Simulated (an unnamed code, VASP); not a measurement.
Sc in VASP and in the unnamed code

```xyz
1
Lattice="0.0000 2.2819 2.2478 2.2819 0.0000 2.2478 2.2819 2.2819 0.0000" Properties=species:S:1:pos:R:3 pbc="T T T"
Sc    0.0000    0.0000    0.0000
```

Alike in both runs: task electric field gradients; functional PBE; k mesh 12 × 12 × 12; occupations fermi-dirac, width 0.03 eV; no spin polarisation.

```csv
,VASP,unnamed code
version,VASP 6.6.1,unnamed code
potentials or method,"VASP PAW PBE potentials, release 64 (Sc_sv), cutoff 520 eV","all-electron PAW with datasets made for the crystal, scalar-relativistic"
```

VASP gave:

* gap on the k mesh at the Fermi level (eV): none
* pressure (GPa): 3.0
* traceless stress, the component that is largest in VASP (GPa): 0.31

Q: What did the unnamed code give for the same quantities?

A: gap on the k mesh at the Fermi level (eV): none; pressure (GPa): 2.9; traceless stress, the component that is largest in VASP (GPa): 0.31.

A gap of «none» marks a metal or a gap that the smearing closes. The unnamed code ran all-electron here, and VASP with PAW potentials.

Cost of the runs:

|  | VASP | unnamed code |
| --- | --- | --- |
| wall time | not given | 61 s |
| run on | 1 core | 1 thread |
| processor | Intel Xeon Platinum 8259CL (Skylake/Cascade Lake) | Arm Neoverse V1 |
| launch command | `mpirun -np 1 vasp_std > vasp.out` | `dft run input.yaml --threads 1 --pin off --max-ram 2048MiB --backend cpu --events-out ev --progress --plain --runs-dir out` |

Each run was timed once on a shared host, so it is rough. A time includes anything else that the run computed. The unnamed code was a development build.
